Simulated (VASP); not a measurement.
# Sb (P6_3/mmc) in VASP: further runs

The runs below take Sb through single point, with revPBE.

Everything below comes from runs of VASP 6.6.1. Logs are shortened: lines on timing, memory, paths and dates and some standing lists are left out, and cuts for length are marked.

**1. The cell of the first run**

The structure is hexagonal, space group P6_3/mmc (No. 194). Conventional cell: a = 3.447 Å, b = 3.447 Å, c = 11.704 Å, α = 90.00°, β = 90.00°, γ = 120.00°. Within 4.5 Å of Sb (site symmetry -3m) lie 12 Sb at 3.45 to 3.54 Å. Within 4.5 Å of Sb (site symmetry -6m2) lie 12 Sb at 3.45 to 3.54 Å.

This isn't the form of Sb at room conditions, which is rhombohedral.

**2. Single point, revPBE (30.12 Å³/atom)**

Contents of INCAR:

```
SYSTEM = Sb
PREC = Accurate
ENCUT = 520
EDIFF = 1E-6
ISMEAR = -1
SIGMA = 0.1
LREAL = .FALSE.
LASPH = .TRUE.
NELM = 80
ALGO = Normal
ISIF = 2
LWAVE = .FALSE.
LCHARG = .TRUE.
GGA = RE
LELF = .TRUE.
LVHAR = .TRUE.
NBANDS = 18
```

Contents of KPOINTS:

```
Automatic mesh
0
G
  14 14 4
  0 0 0
```

Contents of POSCAR:

```
Sb
1.0
    3.4473605012      0.0000000000      0.0000000000
   -1.7236802506      2.9855017701      0.0000000000
    0.0000000000      0.0000000000     11.7042141056
Sb
4
Direct
    0.0000000000      0.0000000000      1.0000000000
    0.0000000000      0.0000000000      0.5000000000
    0.3333333333      0.6666666667      0.2500000000
    0.6666666667      0.3333333333      0.7500000000
```

Potentials or basis: VASP PAW PBE potentials, release 64 (Sb).

Run with:

```bash
$ cat potpaw_PBE.64/Sb/POTCAR > POTCAR
$ mpirun -np 1 vasp_std > vasp.out
```

OUTCAR:

```text
SYSTEM = Sb
   PREC = Accurate
   ENCUT = 520
   EDIFF = 1E-6
   ISMEAR = -1
   LREAL = .FALSE.
   LASPH = .TRUE.
   NELM = 80
   ISIF = 2
   GGA = RE

 ion  position               nearest neighbor table
   1  0.000  0.000  0.000-   3 3.54   4 3.54   4 3.54   3 3.54   4 3.54   3 3.54
   2  0.000  0.000  0.500-   3 3.54   4 3.54   4 3.54   3 3.54   4 3.54   3 3.54
   3  0.333  0.667  0.250-   1 3.54   2 3.54   1 3.54   2 3.54   1 3.54   2 3.54
   4  0.667  0.333  0.750-   1 3.54   2 3.54   1 3.54   2 3.54   1 3.54   2 3.54

  LATTYP: Found a hexagonal cell.
 ALAT       =     3.4473605012
 C/A-ratio  =     3.3951233419

  Lattice vectors:

 A1 = (   3.4473605012,   0.0000000000,   0.0000000000)
 A2 = (  -1.7236802506,   2.9855017701,   0.0000000000)
 A3 = (   0.0000000000,   0.0000000000,  11.7042141056)

Analysis of symmetry for initial positions (statically):
=====================================================================
 Subroutine PRICEL returns:
 Original cell was already a primitive cell.

 Routine SETGRP: Setting up the symmetry group for a
 hexagonal supercell.

 Subroutine GETGRP returns: Found 24 space group operations
 (whereof 12 operations were pure point group operations)
 out of a pool of 24 trial point group operations.

The static configuration has the point symmetry D_3d.
 The point group associated with its full space group is D_6h.

Analysis of symmetry for dynamics (positions and initial velocities):
=====================================================================
 Subroutine PRICEL returns:
 Original cell was already a primitive cell.

 Routine SETGRP: Setting up the symmetry group for a
 hexagonal supercell.

 Subroutine GETGRP returns: Found 24 space group operations
 (whereof 12 operations were pure point group operations)
 out of a pool of 24 trial point group operations.

The dynamic configuration has the point symmetry D_3d.
 The point group associated with its full space group is D_6h.

 Subroutine INISYM returns: Found 24 space group operations
 (whereof 12 operations are pure point group operations),
 and found     1 'primitive' translations

----------------------------------------------------------------------------------------

                                     Primitive cell

  volume of cell :     120.4610

  direct lattice vectors                    reciprocal lattice vectors
     3.447360501  0.000000000  0.000000000     0.290077002  0.167476035  0.000000000
    -1.723680251  2.985501770  0.000000000     0.000000000  0.334952071  0.000000000
     0.000000000  0.000000000 11.704214106     0.000000000  0.000000000  0.085439312
[... 92 lines left out ...]
   IBRION =     -1    ionic relax: 0-MD 1-quasi-New 2-CG
   NFREE  =      0    steps in history (QN), initial steepest desc. (CG)
   ISIF   =      2    stress and relaxation
   ISYM   =      2    0-nonsym 1-usesym 2-fastsym
   POTIM  = 0.5000    time-step for ionic-motion
   TEBEG  =    0.0;   TEEND  =   0.0 temperature during run
   PSTRESS=    0.0 pullay stress
   NELECT =      20.0000    total number of electrons
   NUPDOWN=      -1.0000    fix difference up-down
   EMIN   =  10.00;   EMAX   =-10.00  energy-range for DOS
   EFERMI =   0.00;   METHOD = LEGACY
   ISMEAR =    -1;   SIGMA  =   0.10  broadening in eV -4-tet -1-fermi 0-gaus
   EFERMI_NEDOS =   21; number of points for ismear=-14 and -15
   IALGO  =     38    algorithm
   IMIX   =      4    mixing-type and parameters
     AMIX     =   0.40;   BMIX     =  1.00
     AMIX_MAG =   1.60;   BMIX_MAG =  1.00
  volume/ion in A,a.u.               =      30.12       203.23
  Fermi-wavevector in a.u.,A,eV,Ry     =   0.899779  1.700337 11.015318  0.809603
  Thomas-Fermi vector in A             =   2.022656
   LORBIT       =      0    0 simple, 1 ext, 2 COOP (PROOUT), +10 PAW based schemes
   GGA     = RE    functional components
   LHFCALC =     F    Hartree Fock is set to
   AEXX    =    0.0000 exact exchange contribution
   IVDW    =     0    specifies the selected vdW correction
   LEPSILON=     F    determine dielectric tensor
   LRPA    =     F    only Hartree local field effects (RPA)
 non-spin polarized calculation
  energy-cutoff  :      520.00
  volume of cell :      120.46
 maximum number of plane-waves:      3279
 NGX is ok and might be reduce to    28

 number of electron      19.9999999 magnetization

 Free energy of the ion-electron system (eV)
  ---------------------------------------------------
  ext. energy  EPLUGINS =         0.00000000
  ---------------------------------------------------
  free energy    TOTEN  =       -14.02716034 eV

  energy without entropy =      -13.93658132  energy(sigma->0) =      -13.98187083

 E-fermi :   7.2281     XC(G=0):  -9.7153

 val. band max:        7.1833646986   @ k =   0.2143   0.0714   0.5000
 cond. band min:       7.2435830260   @ k =   0.4286   0.1429   0.5000
 fundamental gap:      0.0602183273
 Fermi energy:         7.2280644523

 k-point     1 :       0.0000    0.0000    0.0000
  band No.  band energies     occupation
      1      -4.8921      2.00000
      2      -3.8946      2.00000
      3      -3.8818      2.00000
      4      -2.0373      2.00000
      5       2.0370      2.00000
      6       6.0214      1.99999
[... 481 lines left out ...]
      5       3.2698      2.00000
      6       3.5065      2.00000
[... 10 lines left out ...]
     17      12.8144      0.00000
     18      12.9886      0.00000

 [... further k-points ...]

------------------------ aborting loop because EDIFF is reached ----------------------------------------

  FORCE on cell =-STRESS in cart. coord.  units (eV):
  Direction    XX          YY          ZZ          XY          YZ          ZX
  --------------------------------------------------------------------------------------
  -------------------------------------------------------------------------------------
  Total       -2.8349090     -2.8349090     -2.7696493      0.0000000     -0.0000000     -0.0000000
  in kB      -37.7053876    -37.7053876    -36.8374090      0.0000000     -0.0000000     -0.0000000
  external PRESSURE =     -37.4160614 kB  Pullay stress =       0.0000000 kB

 VOLUME and BASIS-vectors are now :
 -----------------------------------------------------------------------------
  energy-cutoff  :      520.00
  volume of cell :      120.46
      direct lattice vectors                 reciprocal lattice vectors
     3.447360501  0.000000000  0.000000000     0.290077002  0.167476035  0.000000000
    -1.723680251  2.985501770  0.000000000     0.000000000  0.334952071  0.000000000
     0.000000000  0.000000000 11.704214106     0.000000000  0.000000000  0.085439312

 POSITION                                       TOTAL-FORCE (eV/Angst)
 -----------------------------------------------------------------------------------
      0.00000      0.00000      0.00000        -0.000000      0.000000      0.000000
      0.00000      0.00000      5.85211         0.000000      0.000000      0.000000
     -0.00000      1.99033      2.92605         0.000000     -0.000000      0.000000
      1.72368      0.99517      8.77816        -0.000000      0.000000      0.000000
 -----------------------------------------------------------------------------------
    total drift:                                0.000000     -0.000000      0.000000

  FREE ENERGIE OF THE ION-ELECTRON SYSTEM (eV)
  ---------------------------------------------------
  free  energy   TOTEN  =       -14.0271603448 eV

  energy  without entropy=      -13.9365813154  energy(sigma->0) =      -13.98187083
```

It took 91 s on 1 thread of AMD EPYC 9R45 (Zen 5), shared host; peak memory 0.28 GiB.

What came out:

```yaml
Free_energy: -14.0272 eV
Pressure: -3.7 GPa
Band_gap_on_the_k_mesh: zero (bands 10 and 11 overlap by 6.04 eV)
```

Stress tensor (GPa, compression positive):
```
-3.77  0.00  0.00
 0.00 -3.77  0.00
 0.00  0.00 -3.68
```

Caveat: the cell stands under tension; the PAW data sets were made with another functional, which shifts forces and pressure a little; spin-orbit coupling is left out, which moves the levels of the heavy elements.

**3. Single point, revPBE (31.23 Å³/atom)**

This run uses another cell than the first one, of 31.23 Å³/atom.

Contents of INCAR:

```
SYSTEM = Sb
PREC = Accurate ; ENCUT = 520
EDIFF = 1E-6 ; ISMEAR = -1
SIGMA = 0.1 ; LREAL = .False.
LASPH = .True. ; NELM = 100
ALGO = Normal ; ISIF = 2
LWAVE = .False. ; LCHARG = .False.
GGA = RE ; NBANDS = 18
```

Contents of KPOINTS:

```
Automatic mesh
0
Gamma
  14 14 4
  0 0 0
```

Contents of POSCAR:

```
Sb
1.0
    3.4894056267      0.0000000000      0.0000000000
   -1.7447028134      3.0219139168      0.0000000000
    0.0000000000      0.0000000000     11.8469624925
Sb
4
Direct
    0.0000000000      0.0000000000      1.0000000000
    0.0000000000      0.0000000000      0.5000000000
    0.3333333333      0.6666666667      0.2500000000
    0.6666666667      0.3333333333      0.7500000000
```

Potentials or basis: VASP PAW PBE potentials, release 64 (Sb).

Run with:

```bash
$ cat potpaw_PBE.64/Sb/POTCAR > POTCAR
$ mpirun -np 1 vasp_std > vasp.out
```

OUTCAR:

```text
SYSTEM = Sb
   PREC = Accurate
   ENCUT = 520
   EDIFF = 1E-6
   ISMEAR = -1
   LREAL = .False.
   LASPH = .True.
   NELM = 100
   ISIF = 2
   GGA = RE

 ion  position               nearest neighbor table
   1  0.000  0.000  0.000-   3 3.58   4 3.58   3 3.58   4 3.58   4 3.58   3 3.58
   2  0.000  0.000  0.500-   3 3.58   4 3.58   3 3.58   4 3.58   4 3.58   3 3.58
   3  0.333  0.667  0.250-   1 3.58   2 3.58   1 3.58   2 3.58   1 3.58   2 3.58
   4  0.667  0.333  0.750-   1 3.58   2 3.58   1 3.58   2 3.58   1 3.58   2 3.58

  LATTYP: Found a hexagonal cell.
 ALAT       =     3.4894056267
 C/A-ratio  =     3.3951233419

  Lattice vectors:

 A1 = (   3.4894056267,   0.0000000000,   0.0000000000)
 A2 = (  -1.7447028134,   3.0219139168,   0.0000000000)
 A3 = (   0.0000000000,   0.0000000000,  11.8469624925)

Analysis of symmetry for initial positions (statically):
=====================================================================
 Subroutine PRICEL returns:
 Original cell was already a primitive cell.

 Routine SETGRP: Setting up the symmetry group for a
 hexagonal supercell.

 Subroutine GETGRP returns: Found 24 space group operations
 (whereof 12 operations were pure point group operations)
 out of a pool of 24 trial point group operations.
[... 173 lines left out ...]
 fundamental gap:      0.0712829695
 Fermi energy:         6.7981015778

 k-point     1 :       0.0000    0.0000    0.0000
  band No.  band energies     occupation
      1      -5.0706      2.00000
      2      -4.1159      2.00000
      3      -4.1038      2.00000
      4      -2.3811      2.00000
      5       1.8278      2.00000
      6       5.6174      1.99999
[... 481 lines left out ...]
      5       3.0122      2.00000
      6       3.2418      2.00000
[... 10 lines left out ...]
     17      12.3744      0.00000
     18      12.5162      0.00000

 [... further k-points ...]

------------------------ aborting loop because EDIFF is reached ----------------------------------------

  FORCE on cell =-STRESS in cart. coord.  units (eV):
  Direction    XX          YY          ZZ          XY          YZ          ZX
  --------------------------------------------------------------------------------------
  -------------------------------------------------------------------------------------
  Total       -3.9584220     -3.9584220     -3.7806108      0.0000000      0.0000000     -0.0000000
  in kB      -50.7682407    -50.7682407    -48.4877463      0.0000000      0.0000000     -0.0000000
  external PRESSURE =     -50.0080759 kB  Pullay stress =       0.0000000 kB

 VOLUME and BASIS-vectors are now :
 -----------------------------------------------------------------------------
  energy-cutoff  :      520.00
  volume of cell :      124.92
      direct lattice vectors                 reciprocal lattice vectors
     3.489405627  0.000000000  0.000000000     0.286581758  0.165458055  0.000000000
    -1.744702813  3.021913917  0.000000000     0.000000000  0.330916111  0.000000000
     0.000000000  0.000000000 11.846962492     0.000000000  0.000000000  0.084409822

 POSITION                                       TOTAL-FORCE (eV/Angst)
 -----------------------------------------------------------------------------------
      0.00000      0.00000      0.00000         0.000000      0.000000      0.000000
      0.00000      0.00000      5.92348         0.000000      0.000000      0.000000
     -0.00000      2.01461      2.96174        -0.000000      0.000000     -0.000000
      1.74470      1.00730      8.88522         0.000000     -0.000000     -0.000000
 -----------------------------------------------------------------------------------
    total drift:                                0.000000     -0.000000      0.000000

  FREE ENERGIE OF THE ION-ELECTRON SYSTEM (eV)
  ---------------------------------------------------
  free  energy   TOTEN  =       -13.9047863537 eV

  energy  without entropy=      -13.8099319648  energy(sigma->0) =      -13.85735916
```

It took 88 s on 1 thread of AMD EPYC 9R45 (Zen 5), shared host; peak memory 0.28 GiB.

What came out:

```
Free energy            : -13.9048 eV
Pressure               : -5.0 GPa
Band gap on the k mesh : zero (bands 10 and 11 overlap by 5.75 eV)
```

Stress tensor (GPa, compression positive):
```
-5.08  0.00  0.00
 0.00 -5.08  0.00
 0.00  0.00 -4.85
```

Caveat: the cell stands under tension; the PAW data sets were made with another functional, which shifts forces and pressure a little; spin-orbit coupling is left out, which moves the levels of the heavy elements.

The gap in the log of VASP goes by the Fermi energy; the results here count the filled bands.